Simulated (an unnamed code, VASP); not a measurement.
**One calculation of Tc, two programs**

The input INCAR:

```
SYSTEM = Tc
PREC = Accurate
ENCUT = 600
EDIFF = 1E-6
ISMEAR = -1
SIGMA = 0.15
LREAL = .False.
LASPH = .True.
NELM = 60
ALGO = Fast
ISIF = 3
LWAVE = .False.
LCHARG = .False.
GGA = PE
IBRION = 2
NSW = 80
EDIFFG = -0.001
```

KPOINTS

```
regular mesh
0
Gamma
  18 18 10
  0 0 0
```

File POSCAR:

```
Tc
1.0
    2.7519370168      0.0000000000      0.0000000000
   -1.3759685084      2.3832473662      0.0000000000
    0.0000000000      0.0000000000      4.4016526844
Tc
2
Direct
    0.3333333333      0.6666666667      0.2500000000
    0.6666666667      0.3333333333      0.7500000000
```

Input for the unnamed code:

```yaml
crystal:
  lattice:
    - [2.7519370168, 0.0, 0.0]
    - [-1.3759685084, 2.3832473662, 0.0]
    - [0.0, 0.0, 4.4016526844]
  atoms:
    - { symbol: Tc, position: [0.3333333333, 0.6666666667, 0.25] }
    - { symbol: Tc, position: [0.6666666667, 0.3333333333, 0.75] }
basis:
  ecutwfc: 600
kpoints:
  mp_grid: { grid: [18, 18, 10] }
hamiltonian:
  xc: pbe
scf:
  occupations: { method: fermi_dirac, width: 0.15 }
output:
  forces: true
  stress: true
  eigenvalues: true
relax:
  adjacent_minimum: "off"
  f_tol: 0.001
  max_steps: 60
  cell: { stress_tol: 0.01 }
```

Alike in both runs: task relaxation of cell and atoms; functional PBE; k mesh 18 × 18 × 10; occupations fermi-dirac, width 0.15 eV; no spin polarisation.

```csv
,VASP,unnamed code
version,VASP 6.6.1,unnamed code
potentials or method,"VASP PAW PBE potentials, release 64 (Tc_pv)","scalar-relativistic, plane waves, PAW"
plane-wave cutoff (eV),600,600
valence electrons in the cell,26,30
```

VASP gave:

* gap on the k mesh at the Fermi level, each at its own relaxed structure (eV): none
* relaxed volume (Å³/atom): 14.44
* relaxed length of the cell vector where the two differ most in proportion (Å): 2.754

Problem. Estimate the unnamed code's values.

Solution. gap on the k mesh at the Fermi level, each at its own relaxed structure (eV): none; relaxed volume (Å³/atom): 14.46; relaxed length of the cell vector where the two differ most in proportion (Å): 2.756.

A gap of «none» marks a metal or a gap that the smearing closes. VASP's potentials hold 26 valence electrons a cell and the unnamed code's 30, so a difference there can come from the potentials and not from the codes.

How long it took:

- unnamed code: 22 s of wall time on 2 threads of an AMD EPYC 7R43 (Zen 3), started by `dft run input.yaml --threads 2 --pin off --max-ram 5120MiB --backend cpu --events-out ev --progress --plain --runs-dir out`.

Each run was timed once on a host shared with other jobs, which can slow it. The unnamed code's time covers its whole relaxation, of 6 steps. The unnamed code was a development build.
